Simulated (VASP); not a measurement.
# Ni3O4 (Cmmm) in VASP: notebook, part 2 of 2

VASP 6.6.1. Earlier steps stand in the parts before.

## (4) Single point, PBEsol (8.77 Å³/atom)

This run uses another cell than the first one, of 8.77 Å³/atom.

Contents of INCAR:

```
SYSTEM = Ni3O4
ALGO = Normal ; EDIFF = 1E-7
ENCUT = 520 ; GGA = PS
ISIF = 2 ; ISMEAR = 0
LASPH = .TRUE. ; LCHARG = .FALSE.
LREAL = .FALSE. ; LWAVE = .FALSE.
NBANDS = 36 ; NELM = 100
PREC = Accurate ; SIGMA = 0.1
```

Contents of KPOINTS:

```
k-points
0
G
  8 8 12
  0 0 0
```

Contents of POSCAR:

```
Ni3O4
1.0
    2.8242280024     -3.8623308148      0.0000000000
    2.8242280024      3.8623308148      0.0000000000
    0.0000000000      0.0000000000      2.8153109825
Ni O
3 4
Direct
    0.5000000000      0.0000000000      0.5000000000
    0.0000000000      0.5000000000      0.5000000000
    0.0000000000      0.0000000000      0.0000000000
    0.7797873473      0.7797873473      0.5000000000
    0.2202126527      0.2202126527      0.5000000000
    0.2412541596      0.7587458404      0.0000000000
    0.7587458404      0.2412541596      0.0000000000
```

Potentials or basis: VASP PAW PBE potentials, release 64 (Ni, O).

Command:

```sh
$ cat potpaw_PBE.64/Ni/POTCAR potpaw_PBE.64/O/POTCAR > POTCAR
$ mpirun -np 1 vasp_std > vasp.out
```

OUTCAR:

```text
SYSTEM = Ni3O4
   EDIFF = 1E-7
   ENCUT = 520
   GGA = PS
   ISIF = 2
   ISMEAR = 0
   LASPH = .TRUE.
   LREAL = .FALSE.
   NELM = 100
   PREC = Accurate

 ion  position               nearest neighbor table
   1  0.500  0.000  0.500-   4 1.94   5 1.94   6 2.00   7 2.00   6 2.00   7 2.00   3 2.78   3 2.78
                             3 2.78   3 2.78   2 2.82   2 2.82
   2  0.000  0.500  0.500-   4 1.94   5 1.94   6 2.00   7 2.00   6 2.00   7 2.00   3 2.78   3 2.78
                             3 2.78   3 2.78   1 2.82   1 2.82
   3  0.000  0.000  0.000-   6 1.86   7 1.86   4 1.88   5 1.88   4 1.88   5 1.88   1 2.78   2 2.78
                             1 2.78   2 2.78   2 2.78   2 2.78   1 2.78   1 2.78
[... 1151 lines left out ...]
  Total        4.4019444      4.5111913      4.4675391     -0.0000000      0.0000000      0.0000000
  in kB      114.8284615    117.6782591    116.5395545     -0.0000000      0.0000000      0.0000000
  external PRESSURE =     116.3487584 kB  Pullay stress =       0.0000000 kB

 VOLUME and BASIS-vectors are now :
 -----------------------------------------------------------------------------
  energy-cutoff  :      520.00
  volume of cell :       61.42
      direct lattice vectors                 reciprocal lattice vectors
     2.824228002 -3.862330815  0.000000000     0.177039531 -0.129455509  0.000000000
     2.824228002  3.862330815  0.000000000     0.177039531  0.129455509  0.000000000
     0.000000000  0.000000000  2.815310982     0.000000000  0.000000000  0.355200547

 POSITION                                       TOTAL-FORCE (eV/Angst)
 -----------------------------------------------------------------------------------
      1.41211     -1.93117      1.40766         0.000000     -0.000000      0.000000
      1.41211      1.93117      1.40766         0.000000     -0.000000      0.000000
      0.00000      0.00000      0.00000         0.000000     -0.000000      0.000000
      4.40459      0.00000      1.40766        -0.047649     -0.000000     -0.000000
      1.24386      0.00000      1.40766         0.047649     -0.000000      0.000000
      2.82423      1.99872      0.00000         0.000000     -0.042292      0.000000
      2.82423     -1.99872      0.00000         0.000000      0.042292      0.000000
 -----------------------------------------------------------------------------------
    total drift:                                0.000000      0.000000      0.000000

  FREE ENERGIE OF THE ION-ELECTRON SYSTEM (eV)
  ---------------------------------------------------
  free  energy   TOTEN  =       -44.1056009149 eV

  energy  without entropy=      -44.0790180734  energy(sigma->0) =      -44.09230949
```

It took 4.2 min on 1 thread of Intel Xeon 6975P-C (Granite Rapids), shared host; peak memory 0.35 GiB.

Results:

```
Free energy            : -44.1056 eV
Pressure               : 11.6 GPa
Largest force          : 0.048 eV/Å
Band gap on the k mesh : zero (bands 27 and 28 overlap by 0.42 eV)
```

Forces on the atoms (eV/Å):
```
Ni   0.000  0.000  0.000
Ni   0.000  0.000  0.000
Ni   0.000  0.000  0.000
O   -0.048  0.000  0.000
O    0.048  0.000  0.000
O    0.000 -0.042  0.000
O    0.000  0.042  0.000
```

Caveat: the cell stands under pressure; the PAW data sets were made with another functional, which shifts forces and pressure a little; the run has no spin polarisation; semilocal functionals often make such compounds metallic where correlation or magnetic order opens a gap, which also shifts bond lengths.

## (5) Single point, PBEsol (9.05 Å³/atom)

This run uses another cell than the first one, of 9.05 Å³/atom.

Contents of INCAR:

```
SYSTEM = Ni3O4
  PREC = Accurate
  ENCUT = 520
  EDIFF = 1E-6
  ISMEAR = 0
  SIGMA = 0.1
  LREAL = .FALSE.
  LASPH = .TRUE.
  NELM = 100
  ALGO = Normal
  ISIF = 2
  LWAVE = .FALSE.
  LCHARG = .FALSE.
  GGA = PS
  NBANDS = 36
```

Contents of KPOINTS:

```
Automatic mesh
0
G
  8 8 12
  0 0 0
```

Contents of POSCAR:

```
Ni3O4
1.0
    2.8747336628     -3.8937360002      0.0000000000
    2.8747336628      3.8937360002      0.0000000000
    0.0000000000      0.0000000000      2.8311009918
Ni O
3 4
Direct
    0.5000000000      0.0000000000      0.5000000000
    0.0000000000      0.5000000000      0.5000000000
    0.0000000000      0.0000000000      0.0000000000
    0.7839335391      0.7839335391      0.5000000000
    0.2160664609      0.2160664609      0.5000000000
    0.2390709146      0.7609290854      0.0000000000
    0.7609290854      0.2390709146      0.0000000000
```

Command:

```sh
$ cat potpaw_PBE.64/Ni/POTCAR potpaw_PBE.64/O/POTCAR > POTCAR
$ mpirun -np 1 vasp_std > vasp.out
```

Wall time 4.2 min (1 thread of Intel Xeon 6975P-C (Granite Rapids), shared host); peak memory 0.36 GiB.

The run converged. Its results:

```yaml
Free_energy: -44.2090 eV
Pressure: 5.6 GPa
Largest_force: 0.042 eV/Å
Band_gap_on_the_k_mesh: zero (bands 27 and 28 overlap by 0.36 eV)
```

Forces in eV/Å, atoms in the order of the input:
```
Ni   0.000  0.000  0.000
Ni   0.000  0.000  0.000
Ni   0.000  0.000  0.000
O   -0.042  0.000  0.000
O    0.042  0.000  0.000
O    0.000 -0.042  0.000
O    0.000  0.042  0.000
```

Stress tensor (GPa, compression positive):
```
5.38 0.00 0.00
0.00 5.71 0.00
0.00 0.00 5.57
```

Levels at points of the mesh, in eV from the Fermi level:
```csv
k point,band 23,band 24,band 25,band 26,band 27,band 28,band 29,band 30,band 31,band 32
"(0.00, 0.00, 0.00)",-1.49,-1.45,-1.13,-1.05,-0.78,0.68,1.01,1.46,1.78,3.99
"(0.50, 0.00, 0.00)",-1.16,-1.09,-1.02,0.09,0.15,0.18,0.18,0.72,0.85,6.37
"(0.50, 0.50, 0.00)",-1.26,-1.03,-0.98,-0.81,-0.39,-0.15,-0.07,0.67,1.36,7.36
"(0.00, 0.00, 0.50)",-1.14,-1.11,-0.92,-0.60,-0.27,-0.01,0.18,0.30,1.42,8.59
"(0.50, 0.00, 0.50)",-1.20,-0.94,-0.90,0.12,0.14,0.14,0.24,0.51,0.57,9.29
"(0.50, 0.50, 0.50)",-1.09,-1.03,-0.95,-0.91,-0.71,0.66,0.73,1.51,1.77,7.10
```

Caveat: the cell stands under pressure; the PAW data sets were made with another functional, which shifts forces and pressure a little; the run has no spin polarisation; semilocal functionals often make such compounds metallic where correlation or magnetic order opens a gap, which also shifts bond lengths. Spin polarisation is off, so any magnetic state and its effect on volume and gap are missing.

## (6) Summary

```csv
cell,gap on the mesh (eV),pressure (GPa),largest force (eV/Å)
"a = 4.667, b = 4.667, c = 2.784 Å, angles 90.0, 90.0, 108.5°, 7 atoms, atomic positions A",none,26.9,0.05
"a = 4.727, b = 4.727, c = 2.799 Å, angles 90.0, 90.0, 108.1°, 7 atoms, atomic positions B",none,18.7,0.05
"a = 4.785, b = 4.785, c = 2.815 Å, angles 90.0, 90.0, 107.6°, 7 atoms, atomic positions C",none,11.6,0.05
"a = 4.840, b = 4.840, c = 2.831 Å, angles 90.0, 90.0, 107.1°, 7 atoms, atomic positions D",none,5.6,0.04
```

Alike in all rows: task single point; level PBEsol; potentials or basis VASP PAW PBE potentials, release 64 (Ni, O); no spin polarisation; k mesh 8 × 8 × 12; cutoff (eV) 520; smearing gaussian 0.1 eV.

Caveats: the cell stands under pressure; the PAW data sets were made with another functional, which shifts forces and pressure a little; the run has no spin polarisation; semilocal functionals often make such compounds metallic where correlation or magnetic order opens a gap, which also shifts bond lengths.

Total energies depend on the potentials used, so only differences within one code and one set of settings carry meaning.
